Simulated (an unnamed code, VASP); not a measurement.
One calculation of CsSnI3, two programs

```
Cs Sn I
1.0
     6.34643    0.00000    0.00000
     0.00000    6.34643    0.00000
     0.00000    0.00000    6.34643
Cs Sn I
1 1 3
Cartesian
  0.0000 0.0000 0.0000
  3.1732 3.1732 3.1732
  0.0000 3.1732 3.1732
  3.1732 0.0000 3.1732
  3.1732 3.1732 0.0000
```

Alike in both runs: task single point; functional r2SCAN; k mesh 6 × 6 × 6; occupations gaussian, width 0.02 eV; no spin polarisation.

|  | VASP | unnamed code |
| --- | --- | --- |
| version | VASP 6.6.1 | unnamed code |
| potentials or method | VASP PAW PBE potentials, release 64 (Cs_sv, Sn_d, I) | scalar-relativistic, plane waves, PAW |
| plane-wave cutoff (eV) | 520 | 500 |
| valence electrons in the cell | 44 | 74 |

```tsv
	VASP	unnamed code	unnamed code less VASP
gap on the k mesh at the Fermi level (eV)	0.73	0.73	0.000
least direct gap on the mesh (eV)	0.73	0.73	0.000
pressure (GPa)	-0.9	-0.9	+0.01
```

VASP's potentials were made for PBE, not for r2SCAN. VASP's potentials hold 44 valence electrons a cell and the unnamed code's 74, so a difference there can come from the potentials and not from the codes.

Neither program's run includes spin-orbit coupling.

How long it took:

- unnamed code: 13 s of wall time on 2 threads of an Arm Neoverse V2, started by `dft run input.yaml --threads 2 --pin off --max-ram 5120MiB --backend cpu --events-out ev --progress --plain --runs-dir out`.

Each time is that of a single run on a shared host, so it is rough. A time includes anything else that the run computed. The unnamed code was a development build.
